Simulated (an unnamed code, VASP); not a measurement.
# Two plane-wave programs on Te2Mo2Pt

```
Te Mo Pt
1.0
     4.46444    0.00000    0.00000
    -2.23222    3.86632    0.00000
     0.00000    0.00000    7.64886
Te Mo Pt
2 2 1
Direct
  0.33333 0.66667 0.73276
  0.66667 0.33333 0.26724
  0.33333 0.66667 0.08667
  0.66667 0.33333 0.91333
  0.00000 0.00000 0.00000
```

Change from the starting cell: species swapped into the TmAl2Ge2 type (P-3m1, No. 164).

Alike in both runs: functional PBE; k mesh 12 × 12 × 4; occupations gaussian, width 0.1 eV; no spin polarisation.

The unnamed code relaxed the structure, and its values are those at the end. VASP's run is a single point on that final structure, the one shown.

|  | VASP | unnamed code |
| --- | --- | --- |
| version | VASP 6.6.1 | unnamed code |
| potentials or method | VASP PAW PBE potentials, release 64 (Te, Mo_sv, Pt) | scalar-relativistic, plane waves, PAW |
| plane-wave cutoff (eV) | 520 | 420 |
| valence electrons in the cell | 50 | 78 |

```csv
,VASP,unnamed code,unnamed code less VASP
gap on the k mesh at the Fermi level (eV),none,none,-
pressure (GPa),0.0,0.0,-0.01
```

A gap of «none» marks a metal or a gap that the smearing closes. VASP's potentials hold 50 valence electrons a cell and the unnamed code's 78, so a difference there can come from the potentials and not from the codes.

Neither program's run includes spin-orbit coupling.

Time and hardware:

- unnamed code: 74 s of wall time on 1 thread of an Intel Xeon 6975P-C (Granite Rapids), started by `dft run input.yaml --threads 1 --pin off --max-ram 2560MiB --backend cpu --events-out ev --progress --plain --runs-dir out`.

Each time is that of a single run on a shared host, so it is rough. The unnamed code's time covers its whole relaxation, of 6 steps. The unnamed code was a development build.
